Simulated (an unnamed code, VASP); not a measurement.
# InP in VASP and in the unnamed code

```
P In
1.0
     0.00000    2.83679    2.83679
     2.83679    0.00000    2.83679
     2.83679    2.83679    0.00000
P In
1 1
Direct
  0.00000 0.00000 0.00000
  0.50000 0.50000 0.50000
```

Alike in both runs: task single point; functional r2SCAN; k mesh 10 × 10 × 10; occupations gaussian, width 0.0316 eV; no spin polarisation.

|  | VASP | unnamed code |
| --- | --- | --- |
| version | VASP 6.6.1 | unnamed code |
| potentials or method | VASP PAW PBE potentials, release 64 (P, In_d), cutoff 550 eV | PAW plane waves |
| valence electrons in the cell | 18 | 18 |

```tsv
	VASP	unnamed code	unnamed code less VASP
pressure (GPa)	-6.4	-6.4	-0.02
```

VASP's potentials were made for PBE, not for r2SCAN. The functional is the same, so the differences come from potentials, cutoffs and numerics.
